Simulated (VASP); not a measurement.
# SiH9C16 in VASP: notebook

SiH9C16 is run at these levels: PBE; tasks: single point.

Program: VASP 6.6.1. These are calculated values, not measurements. Logs are shortened: lines on timing, memory, paths and dates and some standing lists are left out, and cuts for length are marked.

## (1) The cell of the first run

The cell holds a slab with vacuum, 26 atoms: a = 5.049 Å, b = 5.049 Å, c = 15.776 Å, α = 90.00°, β = 90.00°, γ = 60.00°.

## (2) Single point, PBE, collinear spin

Contents of INCAR:

```
SYSTEM = SiH9C16
PREC = Accurate
ENCUT = 520
EDIFF = 1E-6
ISMEAR = -1
SIGMA = 0.05
LREAL = .False.
LASPH = .True.
NELM = 200
ALGO = Normal
ISIF = 2
LWAVE = .False.
LCHARG = .False.
ISPIN = 2
MAGMOM = 0 0 0 0 0 0 0 0 0 0 0 0 0 0 0 0 0 0 0 0 0 0 0 0 0 -0.06
LORBIT = 11
GGA = PE
NBANDS = 62
GGA_COMPAT = .False.
NELMDL = -8
```

Contents of KPOINTS:

```
regular mesh
0
Gamma
  2 2 1
  0 0 0
```

Contents of POSCAR:

```
SiH9C16
1.0
    5.0487420000      0.0000000000      0.0000000000
    2.5243710000      4.3723390000      0.0000000000
    0.0000000000      0.0000000000     15.7764260000
H C Si
9 16 1
Direct
    0.1666721879      0.1666613682      0.0633857123
    0.6666779319      0.1666613682      0.0633857123
    0.1666715721      0.6666683439      0.0633857123
    0.6666575092      0.6666683439      0.0633857123
    0.4836259837     -0.0056262792      0.3611717888
    0.0110444923      0.4616750897      0.3720741314
    0.4557389142      0.5310201245      0.3607661203
   -0.3141947909      1.2211312984      0.4670893141
    0.0959535228      0.7133481644      0.4695676955
    0.1666721879      0.1666613682      0.1331099959
    0.6666779319      0.1666613682      0.1331099959
    0.1666715721      0.6666683439      0.1331099959
    0.6666575092      0.6666683439      0.1331099959
   -0.1666613682      0.3333227364      0.1657726535
    0.3333443758      0.3333227364      0.1657726535
   -0.1666619840      0.8333297121      0.1657726535
    0.3333437600      0.8333297121      0.1657726535
   -0.1817110324      0.3442093580      0.2669172346
    0.3256527837      0.3323850232      0.2618400391
   -0.1720128718      0.8394362834      0.2653262532
    0.3203262332      0.8369433386      0.2603568134
   -0.0109473309      0.0087824846      0.2997573722
    0.4941980363      0.0074559635      0.2905347510
   -0.0035976883      0.4913159753      0.2985467051
    0.4787696962      0.5065480970      0.2900466810
   -0.0037283647      1.0216499681      0.4220284113
```

Potentials or basis: VASP PAW PBE potentials, release 64 (H, C, Si).

Launch:

```sh
> cat potpaw_PBE.64/H/POTCAR potpaw_PBE.64/C/POTCAR potpaw_PBE.64/Si/POTCAR > POTCAR
> mpirun -np 1 vasp_std > vasp.out
```

OUTCAR:

```text
SYSTEM = SiH9C16
   PREC = Accurate
   ENCUT = 520
   EDIFF = 1E-6
   ISMEAR = -1
   LREAL = .False.
   LASPH = .True.
   NELM = 200
   ISIF = 2
   ISPIN = 2
   LORBIT = 11
   GGA = PE
   NELMDL = -8

 ion  position               nearest neighbor table
   1  0.167  0.167  0.063-  10 1.10
   2  0.667  0.167  0.063-  11 1.10
   3  0.167  0.667  0.063-  12 1.10
   4  0.667  0.667  0.063-  13 1.10
   5  0.484  0.994  0.361-  23 1.12
   6  0.011  0.462  0.372-  24 1.17
   7  0.456  0.531  0.361-  25 1.12
   8  0.686  0.221  0.467-  26 1.55
   9  0.096  0.713  0.470-  26 1.57
  10  0.167  0.167  0.133-   1 1.10  17 1.55  14 1.55  15 1.55
  11  0.667  0.167  0.133-   2 1.10  14 1.55  16 1.55  15 1.55
  12  0.167  0.667  0.133-   3 1.10  16 1.55  17 1.55  15 1.55
  13  0.667  0.667  0.133-   4 1.10  17 1.55  16 1.55  14 1.55
  14  0.833  0.333  0.166-  11 1.55  10 1.55  13 1.55  18 1.60
  15  0.333  0.333  0.166-  19 1.52  11 1.55  10 1.55  12 1.55
[... 8 lines left out ...]
  24  0.996  0.491  0.299-   6 1.17  18 1.51  19 1.55  20 1.61
  25  0.479  0.507  0.290-   7 1.12  19 1.50  21 1.52  18 1.53
  26  0.996  0.022  0.422-   8 1.55   9 1.57  22 1.93

  LATTYP: Found a hexagonal cell.
 ALAT       =     5.0487421480
 C/A-ratio  =     3.1248230822

  Lattice vectors:

 A1 = (  -2.5243710000,  -4.3723390000,   0.0000000000)
 A2 = (   5.0487420000,   0.0000000000,   0.0000000000)
 A3 = (   0.0000000000,   0.0000000000,  15.7764260000)

Analysis of symmetry for initial positions (statically):
=====================================================================
 Subroutine PRICEL returns:
 Original cell was already a primitive cell.

 Routine SETGRP: Setting up the symmetry group for a
 hexagonal supercell.

 Subroutine GETGRP returns: Found  1 space group operations
 (whereof  1 operations were pure point group operations)
 out of a pool of 24 trial point group operations.

The static configuration has the point symmetry C_1 .

Analysis of symmetry for dynamics (positions and initial velocities):
=====================================================================
 Subroutine PRICEL returns:
 Original cell was already a primitive cell.

 Routine SETGRP: Setting up the symmetry group for a
 hexagonal supercell.

 Subroutine GETGRP returns: Found  1 space group operations
 (whereof  1 operations were pure point group operations)
 out of a pool of 24 trial point group operations.

The dynamic configuration has the point symmetry C_1 .

Analysis of structural, dynamic, and magnetic symmetry:
=====================================================================
 Subroutine PRICEL returns:
 Original cell was already a primitive cell.

 Routine SETGRP: Setting up the symmetry group for a
 hexagonal supercell.

 Subroutine GETGRP returns: Found  1 space group operations
 (whereof  1 operations were pure point group operations)
 out of a pool of 24 trial point group operations.

The overall configuration has the point symmetry C_1 .

 Subroutine INISYM returns: Found  1 space group operations
 (whereof  1 operations are pure point group operations),
 and found     1 'primitive' translations

----------------------------------------------------------------------------------------

                                     Primitive cell

  volume of cell :     348.2616

  direct lattice vectors                    reciprocal lattice vectors
     5.048742000  0.000000000  0.000000000     0.198069143 -0.114355268  0.000000000
     2.524371000  4.372339000  0.000000000     0.000000000  0.228710537  0.000000000
     0.000000000  0.000000000 15.776426000     0.000000000  0.000000000  0.063385712

  length of vectors
     5.048742000  5.048742148 15.776426000     0.228710544  0.228710537  0.063385712

  position of ions in fractional coordinates (direct lattice)
     0.166672188  0.166661368  0.063385712
     0.666677932  0.166661368  0.063385712
     0.166671572  0.666668344  0.063385712
     0.666657509  0.666668344  0.063385712
     0.483625984  0.994373721  0.361171789
     0.011044492  0.461675090  0.372074131
[... 18 lines left out ...]
     0.478769696  0.506548097  0.290046681
     0.996271635  0.021649968  0.422028411

  ion indices of the primitive-cell ions
[... 62 lines left out ...]
   total plane-waves  NPLWV = 192000
   dimension x,y,z NGX =    40 NGY =   40 NGZ =  120
   dimension x,y,z NGXF=    80 NGYF=   80 NGZF=  240
   ions per type =               9  16   1
   NGX,Y,Z   is equivalent  to a cutoff of  13.17, 13.17, 12.65 a.u.
   NGXF,Y,Z  is equivalent  to a cutoff of  26.34, 26.34, 25.29 a.u.
 SYSTEM =  SiH9C16
   PREC   = accura    normal or accurate (medium, high low for compatibility)
   ISTART =      0    job   : 0-new  1-cont  2-samecut
   ICHARG =      2    charge: 1-file 2-atom 10-const
   ISPIN  =      2    spin polarized calculation?
   LNONCOLLINEAR =      F non collinear calculations
   LSORBIT =      F    spin-orbit coupling
   LASPH  =      T    aspherical Exc in radial PAW
   ENCUT  =  520.0 eV  38.22 Ry    6.18 a.u.   9.39  9.39 29.33*2*pi/ulx,y,z
   NELM   =    200;   NELMIN=  2; NELMDL= -8     # of ELM steps
   EDIFF  = 0.1E-05   stopping-criterion for ELM
   LREAL  =      F    real-space projection
   EDIFFG = 0.1E-04   stopping-criterion for IOM
   NSW    =      0    number of steps for IOM
   IBRION =     -1    ionic relax: 0-MD 1-quasi-New 2-CG
   NFREE  =      0    steps in history (QN), initial steepest desc. (CG)
   ISIF   =      2    stress and relaxation
   ISYM   =      2    0-nonsym 1-usesym 2-fastsym
   POTIM  = 0.5000    time-step for ionic-motion
   TEBEG  =    0.0;   TEEND  =   0.0 temperature during run
   PSTRESS=    0.0 pullay stress
   NELECT =      77.0000    total number of electrons
   NUPDOWN=      -1.0000    fix difference up-down
   EMIN   =  10.00;   EMAX   =-10.00  energy-range for DOS
   EFERMI =   0.00;   METHOD = LEGACY
   ISMEAR =    -1;   SIGMA  =   0.05  broadening in eV -4-tet -1-fermi 0-gaus
   EFERMI_NEDOS =   21; number of points for ismear=-14 and -15
   IALGO  =     38    algorithm
   IMIX   =      4    mixing-type and parameters
     AMIX     =   0.40;   BMIX     =  1.00
     AMIX_MAG =   1.60;   BMIX_MAG =  1.00
  volume/ion in A,a.u.               =      13.39        90.39
  Fermi-wavevector in a.u.,A,eV,Ry     =   0.989927  1.870691 13.333105  0.979956
  Thomas-Fermi vector in A             =   2.121561
   LORBIT       =     11    0 simple, 1 ext, 2 COOP (PROOUT), +10 PAW based schemes
   GGA     = PE    functional components
   LHFCALC =     F    Hartree Fock is set to
   AEXX    =    0.0000 exact exchange contribution
   IVDW    =     0    specifies the selected vdW correction
   LEPSILON=     F    determine dielectric tensor
   LRPA    =     F    only Hartree local field effects (RPA)
 spin polarized calculation
  energy-cutoff  :      520.00
  volume of cell :      348.26
 maximum number of plane-waves:      9407
 NGX is ok and might be reduce to    40
   NGX = 19   NGY = 19   NGZ = 59

 number of electron      77.0000003 magnetization      -0.9999464

 Free energy of the ion-electron system (eV)
  ---------------------------------------------------
  ext. energy  EPLUGINS =         0.00000000
  ---------------------------------------------------
  free energy    TOTEN  =      -180.23268510 eV

  energy without entropy =     -180.23266768  energy(sigma->0) =     -180.23267639

 E-fermi :   0.6273     XC(G=0):  -5.9017

 val. band max:        0.1217105834   @ k =   0.0000   0.0000   0.0000
 cond. band min:       1.1119750675   @ k =   0.5000   0.5000   0.0000
 fundamental gap:      0.9902644841
 Fermi energy:         0.6273160146

 spin component 1

 k-point     1 :       0.0000    0.0000    0.0000
  band No.  band energies     occupation
      1     -19.7843      1.00000
      2     -17.0935      1.00000
      3     -14.6866      1.00000
      4     -14.5879      1.00000
      5     -14.4092      1.00000
      6     -13.5760      1.00000
[... 201 lines left out ...]
     49       6.9358      0.00000
     50       7.2271      0.00000
 Fermi energy:         0.6273160146

 spin component 2

 k-point     1 :       0.0000    0.0000    0.0000
  band No.  band energies     occupation
      1     -19.7961      1.00000
      2     -17.1078      1.00000
      3     -14.6972      1.00000
      4     -14.5983      1.00000
      5     -14.4260      1.00000
      6     -13.5842      1.00000
[... 201 lines left out ...]
     49       6.8376      0.00000
     50       7.1384      0.00000
 [bands above 50 left out]

------------------------ aborting loop because EDIFF is reached ----------------------------------------

  FORCE on cell =-STRESS in cart. coord.  units (eV):
  Direction    XX          YY          ZZ          XY          YZ          ZX
  --------------------------------------------------------------------------------------
  -------------------------------------------------------------------------------------
  Total        3.2326278      3.4332604     -1.5432659      0.6382213     -0.1334309      4.5452447
  in kB       14.8717015     15.7947116     -7.0997934      2.9361367     -0.6138488     20.9103942
  external PRESSURE =       7.8555399 kB  Pullay stress =       0.0000000 kB

 VOLUME and BASIS-vectors are now :
 -----------------------------------------------------------------------------
  energy-cutoff  :      520.00
  volume of cell :      348.26
      direct lattice vectors                 reciprocal lattice vectors
     5.048742000  0.000000000  0.000000000     0.198069143 -0.114355268  0.000000000
     2.524371000  4.372339000  0.000000000     0.000000000  0.228710537  0.000000000
     0.000000000  0.000000000 15.776426000     0.000000000  0.000000000  0.063385712

 POSITION                                       TOTAL-FORCE (eV/Angst)
 -----------------------------------------------------------------------------------
      1.26220      0.72870      1.00000        -0.048173      0.026613     -0.201511
      3.78660      0.72870      1.00000        -0.028467      0.009610     -0.183564
      2.52440      2.91490      1.00000        -0.027998     -0.021117     -0.201520
      5.04870      2.91490      1.00000        -0.025655      0.038874     -0.174720
      4.95187      4.34774      5.69800         0.216710      0.292741     -0.044887
      1.22120      2.01860      5.87000         0.243533      0.609453     -1.354076
[... 18 lines left out ...]
      3.69590      2.21480      4.57590         1.355404      0.661838      2.108974
      5.08457      0.09466      6.65810        -0.719626     -0.659347      1.435910
 -----------------------------------------------------------------------------------
    total drift:                                0.000017     -0.000235     -0.000179

  FREE ENERGIE OF THE ION-ELECTRON SYSTEM (eV)
  ---------------------------------------------------
  free  energy   TOTEN  =      -180.2326850988 eV

  energy  without entropy=     -180.2326676761  energy(sigma->0) =     -180.23267639

 total charge

# of ion       s       p       d       tot
------------------------------------------
    1        0.652   0.043   0.000   0.695
    2        0.651   0.043   0.000   0.694
    3        0.652   0.043   0.000   0.696
    4        0.651   0.044   0.000   0.694
    5        0.636   0.043   0.000   0.679
    6        0.596   0.036   0.000   0.633
[... 18 lines left out ...]
   25        0.838   1.795   0.000   2.634
   26        0.753   0.907   0.000   1.661
--------------------------------------------------
tot         19.573  29.234   0.000  48.807

 magnetization (x)

# of ion       s       p       d       tot
------------------------------------------
    1       -0.000   0.000   0.000  -0.000
    2       -0.000  -0.000   0.000  -0.000
    3       -0.000  -0.000   0.000  -0.000
    4       -0.000  -0.000   0.000  -0.000
    5       -0.001  -0.003   0.000  -0.005
    6        0.000  -0.003   0.000  -0.003
[... 18 lines left out ...]
   25       -0.000  -0.002   0.000  -0.002
   26       -0.055  -0.235   0.000  -0.290
--------------------------------------------------
tot         -0.085  -0.325   0.000  -0.410
```

Wall time 11 min (1 thread of Oxide Virtual Turin-like, shared host); peak memory 0.62 GiB.

What came out:

```
Free energy                                           : -180.2327 eV
Largest force                                         : 2.593 eV/Å
Band gap on the k mesh                                : 0.99 eV (least direct gap 1.33 eV)
Net moment                                            : -1.00 μB per cell
Site moments                                          : H -0.00, -0.01 (each value once); C +0.00, -0.00, -0.01, -0.02, -0.03 (each value once); Si -0.29 μB
Valence electrons inside the program's atomic spheres : H 0.69, 0.70, 0.68, 0.63, 0.56, 0.55 (each value once); C 2.59, 2.54, 2.58, 2.55, 2.60, 2.56, 2.63, 2.52, 2.62 (each value once); Si 1.66
```

Forces on the atoms (eV/Å):
```
H   -0.048  0.027 -0.202
H   -0.028  0.010 -0.184
H   -0.028 -0.021 -0.202
H   -0.026  0.039 -0.175
H    0.217  0.293 -0.045
H    0.244  0.609 -1.354
H    0.173 -0.412 -0.274
H    0.563 -0.181 -0.545
H    0.337  0.676 -0.566
C   -0.045  0.051  0.898
C    0.066  0.005  1.288
C   -0.078  0.002  0.792
C    0.053 -0.065  1.375
C   -0.075  0.083 -0.445
C   -0.705  0.119 -1.804
C    0.350 -0.089 -0.659
C   -0.848  0.479 -2.088
C    0.039 -1.291 -1.180
C   -0.343  0.474  0.392
C   -0.227 -1.070  0.482
C    0.907  0.705  1.293
C   -0.107 -0.269 -1.245
C   -1.047 -1.808  1.251
C    0.023  1.632 -0.349
C    1.355  0.662  2.109
Si  -0.720 -0.659  1.436
```

Caveat: the k points lie up to 0.72 Å⁻¹ apart; there is no dipole correction, which matters where the two faces differ.

[end of part 1 of 2]
